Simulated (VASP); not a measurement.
A run of VASP 6.6.1 is set up as follows.

INCAR

```
  PREC = Accurate
  ENCUT = 520
  EDIFF = 1E-6
  ISMEAR = -1
  SIGMA = 0.01
  LREAL = False
  LASPH = True
  NELM = 120
  ALGO = Normal
  ISIF = 2
  LWAVE = False
  LCHARG = False
  GGA = PE
  NBANDS = 87
  GGA_COMPAT = False
```

KPOINTS

```
regular mesh
0
Gamma
  1 1 1
```

The input POSCAR:

```
Si12N16O
1.0
    7.6633883341      0.0000000029      0.0000000000
   -3.8316941696      6.6366889750      0.0000000000
    0.0000000000      0.0000000000      5.8522780000
Si N O
12 16 1
Direct
    0.2309917272      0.8247330317      0.3801250963
    0.4059846699      0.2276433767      0.1300996431
    0.8250018878      0.5927803569      0.1319805569
    0.1842180543      0.4093556210      0.3801028288
    0.5942302968      0.7655453603      0.3801310289
    0.7833649095      0.1871146280      0.1397580003
    0.2319212267      0.8214646319      0.8801414385
    0.4059365887      0.2276053773      0.6301428508
    0.8250437922      0.5928673062      0.6282911436
    0.1868443527      0.4124867030      0.8801160933
    0.6111384812      0.7659850298      0.8802018147
    0.7833503917      0.1871530037      0.6202886609
    0.3363784748      0.6703532820      0.3801660296
    0.6684737158      0.3308914987      0.1328899801
    0.9683708477      0.6717718584      0.3801231399
    0.2995743957      0.9650313701      0.1287609943
    0.6539978492      0.6800831912      0.1372294363
    0.3253257811      0.2874172129      0.3801266202
    0.0431908596      0.3413199960      0.1300203006
    0.7175339653      0.0343205820      0.3800254922
    0.3463295798      0.6736117022      0.8801267606
    0.6684618843      0.3309436812      0.6273410297
    0.9664885746      0.6657719915      0.8801455333
    0.2995686575      0.9650135485      0.6314997657
    0.6542950385      0.6804757113      0.6231037086
    0.3368616118      0.2985795036      0.8801150131
    0.0431748312      0.3411737021      0.6301869236
    0.7203817296      0.0501311641      0.8800176204
   -0.1310738877     -0.0236858214     -0.1193763939
```

Potentials or basis: VASP PAW PBE potentials, release 64 (Si, N, O).

Command:

```sh
$ cat potpaw_PBE.64/Si/POTCAR potpaw_PBE.64/N/POTCAR potpaw_PBE.64/O/POTCAR > POTCAR
$ mpirun -np 1 vasp_gam > vasp.out
```

(1) Estimate the pressure.

(2) Estimate the band gap on the k mesh.

(3) Predict the largest force.

Results:

(1) 2.7 GPa.

(2) 3.70 eV.

(3) 0.208 eV/Å.

Caveat: the k points lie up to 1.07 Å⁻¹ apart.

Run time: the PBE single point behind this (29 atoms in its input) took 58 s on one MPI rank of Intel Xeon 6975P-C. The host was shared, so the time is rough.
